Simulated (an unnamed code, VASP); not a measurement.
**GeSb2Te4 in VASP and in the unnamed code**

```
Ge Sb Te
1.0
    -2.98602    2.98602    5.89802
     2.98602   -2.98602    5.89802
     2.98602    2.98602   -5.89802
Ge Sb Te
1 2 4
Direct
  0.00000 0.00000 0.00000
  0.50000 0.50000 0.00000
  0.25000 0.75000 0.50000
  0.50717 0.00717 0.50000
  0.24496 0.24496 0.00000
  0.99283 0.49283 0.50000
  0.75504 0.75504 0.00000
```

Alike in both runs: functional LDA; k mesh 8 × 8 × 8; occupations gaussian, width 0.1 eV; no spin polarisation.

The unnamed code relaxed the structure, and its values are those at the end. VASP's run is a single point on that final structure, the one shown.

```csv
,VASP,unnamed code
version,VASP 6.6.1,unnamed code
potentials or method,"VASP PAW LDA potentials, release 64 (Ge_d, Sb, Te), cutoff 520 eV","scalar-relativistic, plane waves, PAW"
valence electrons in the cell,48,108
```

```tsv
	VASP	unnamed code	unnamed code less VASP
gap on the k mesh at the Fermi level (eV)	none	none	-
pressure (GPa)	0.1	0.0	-0.12
rms of the force components (eV/Å)	0.004	0.000	-0.0041
```

LDA's correlation is that of Perdew and Zunger in VASP and of Perdew and Wang (1992) in the unnamed code. A gap of «none» marks a metal or a gap that the smearing closes. VASP's potentials hold 48 valence electrons a cell and the unnamed code's 108, so a difference there can come from the potentials and not from the codes.

Neither program's run includes spin-orbit coupling.

Cost of the runs:

|  | VASP | unnamed code |
| --- | --- | --- |
| wall time | not given | 147 s |
| run on | 1 core | 4 threads |
| processor | Intel Xeon 6975P-C | Arm Neoverse V2 |
| launch command | `mpirun -np 1 vasp_std > vasp.out` | `dft run input.yaml --threads 4 --pin off --max-ram 8192MiB --backend cpu --events-out ev --progress --plain --runs-dir out` |

Each time is that of a single run on a host shared with other jobs, which can slow it. The unnamed code's time covers its whole relaxation, of 6 steps. The unnamed code was a development build. These times show the scale of the cost.
